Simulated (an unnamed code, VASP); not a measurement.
**Hg2Ge3: VASP beside the unnamed code**

File INCAR:

```
  ALGO = Normal
  EDIFF = 1E-6
  EDIFFG = -0.01
  ENCUT = 600
  GGA = PE
  IBRION = 2
  ISIF = 3
  ISMEAR = 0
  LASPH = True
  LCHARG = False
  LREAL = False
  LWAVE = False
  NELM = 60
  NSW = 100
  PREC = Accurate
  SIGMA = 0.1
```

File KPOINTS:

```
k-points
0
Gamma
  8 8 8
```

Contents of POSCAR:

```
Hg2Ge3
1.0
    5.2558746567      0.0000000000      0.0000000000
    0.0000000000      5.2558746567      0.0000000000
    0.0000000000      0.0000000000      5.2558746567
Ge Hg
3 2
Direct
    0.5000000000      0.0000000000      0.0000000000
    0.0000000000      0.5000000000      0.0000000000
    0.0000000000      0.0000000000      0.5000000000
    0.0000000000      0.0000000000      0.0000000000
    0.5000000000      0.5000000000      0.5000000000
```

Input for the unnamed code:

```yaml
crystal:
  lattice:
    - [5.2558746567, 0.0, 0.0]
    - [0.0, 5.2558746567, 0.0]
    - [0.0, 0.0, 5.2558746567]
  atoms:
    - { symbol: Ge, position: [0.5, 0.0, 0.0] }
    - { symbol: Ge, position: [0.0, 0.5, 0.0] }
    - { symbol: Ge, position: [0.0, 0.0, 0.5] }
    - { symbol: Hg, position: [0.0, 0.0, 0.0] }
    - { symbol: Hg, position: [0.5, 0.5, 0.5] }
basis:
  ecutwfc: 420
kpoints:
  mp_grid: { grid: [8, 8, 8] }
hamiltonian:
  xc: pbe
scf:
  occupations: { method: gaussian, width: 0.1 }
output:
  forces: true
  stress: true
  eigenvalues: true
  write_density: true
  write_potential: true
  elf: true
  volumetric_format: npy
relax:
  adjacent_minimum: "off"
  f_tol: 0.01
  max_steps: 80
  cell: { stress_tol: 0.05 }
```

Alike in both runs: task relaxation of cell and atoms; functional PBE; k mesh 8 × 8 × 8; occupations gaussian, width 0.1 eV; no spin polarisation.

```csv
,VASP,unnamed code
version,VASP 6.6.1,unnamed code
potentials or method,"VASP PAW PBE potentials, release 64 (Ge_d, Hg)","scalar-relativistic, plane waves, PAW"
plane-wave cutoff (eV),600,420
valence electrons in the cell,66,82
```

VASP gave:

* gap on the k mesh at the Fermi level, each at its own relaxed structure (eV): none
* relaxed volume (Å³/atom): 29.32
* relaxed length of the cell vector where the two differ most in proportion (Å): 5.273

**Question.** Estimate the unnamed code's values.

**Answer.** gap on the k mesh at the Fermi level, each at its own relaxed structure (eV): none; relaxed volume (Å³/atom): 29.12; relaxed length of the cell vector where the two differ most in proportion (Å): 5.261.

A gap of «none» marks a metal or a gap that the smearing closes. VASP's potentials hold 66 valence electrons a cell and the unnamed code's 82, so a difference there can come from the potentials and not from the codes.

Neither program's run includes spin-orbit coupling.

Cost of the runs:

- unnamed code: 32 s of wall time on 1 thread of an Intel Xeon Platinum 8375C (Ice Lake), started by `dft run input.yaml --threads 1 --pin off --max-ram 2048MiB --backend cpu --events-out ev --progress --plain --runs-dir out`.

Each time is that of a single run on a host shared with other jobs, which can slow it. The unnamed code's time covers its whole relaxation, of 3 steps. The unnamed code was a development build.
